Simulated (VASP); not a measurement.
Crystal: Er2AlAs3.

```
Er Al As
1.0
     4.00881    0.00000    0.00000
     0.00000    4.00881    0.00000
     0.00000    0.00000    7.93425
Er Al As
2 1 3
Direct
  0.00000 0.50000 0.68514
  0.50000 0.00000 0.31486
  0.00000 0.00000 0.00000
  0.50000 0.50000 0.00000
  0.00000 0.50000 0.32250
  0.50000 0.00000 0.67750
```

The cell was generated, and may not be a known phase.

- Program: VASP 6.6.1
- Task: relaxation of cell and atoms
- Functional: PBE
- Potentials or basis: VASP PAW PBE potentials, release 64 (Er_3, Al, As), 4f in core
- Cutoff: 500 eV
- k mesh: 10 × 10 × 6
- Occupations: gaussian, width 0.1 eV
- Spin: no spin polarisation

At the start: pressure 0.5 GPa; volume 21.25 Å³/atom.

Problem. Where does the relaxation end?

Solution. Over 13 steps the energy falls by 3.0 meV/atom and the volume is 21.55 Å³/atom (+1.4 %); space group P-4m2 (No. 115, to 0.1 Å) before and after.

Step by step:
| step | energy change (eV) | largest force (eV/Å) | pressure (GPa) | volume (Å³) |
| --- | --- | --- | --- | --- |
| 1 | 0.0000 | 0.0869 | 0.53 | 127.51 |
| 2 | -0.0088 | 0.1235 | -0.08 | 128.82 |
| 3 | -0.0100 | 0.1448 | -0.43 | 129.60 |
| 4 | -0.0135 | 0.1286 | 0.07 | 129.03 |
| 5 | -0.0135 | 0.1268 | 0.14 | 128.95 |
| 6 | -0.0160 | 0.0731 | 0.08 | 129.08 |
| 7 | -0.0174 | 0.0477 | 0.01 | 129.25 |
| 8 | -0.0174 | 0.0498 | 0.01 | 129.26 |
| 9 | -0.0177 | 0.0316 | -0.02 | 129.32 |
| 10 | -0.0179 | 0.0023 | -0.06 | 129.41 |
| 11 | -0.0179 | 0.0042 | -0.05 | 129.40 |
| 12 | -0.0179 | 0.0023 | 0.08 | 129.15 |
| 13 | -0.0179 | 0.0020 | 0.01 | 129.28 |

Final structure:
```cif
data_structure
_symmetry_space_group_name_H-M 'P 1'
_symmetry_Int_Tables_number 1
_cell_length_a 3.9927
_cell_length_b 3.9927
_cell_length_c 8.1094
_cell_angle_alpha 90.000
_cell_angle_beta 90.000
_cell_angle_gamma 90.000
_cell_volume 129.28
loop_
_atom_site_label
_atom_site_type_symbol
_atom_site_fract_x
_atom_site_fract_y
_atom_site_fract_z
_atom_site_occupancy
Er1 Er 0.00000 0.50000 0.68721 1
Er2 Er 0.50000 0.00000 0.31279 1
Al1 Al 0.00000 0.00000 0.00000 1
As1 As 0.50000 0.50000 0.00000 1
As2 As 0.00000 0.50000 0.32880 1
As3 As 0.50000 0.00000 0.67120 1
```

The PBE cell relaxation behind this (6 atoms in its input) took 16 min of wall time on one MPI rank of AMD EPYC 9R45 (Zen 5). The command was `mpirun -np 1 vasp_std > vasp.out`. The host was shared with other jobs.
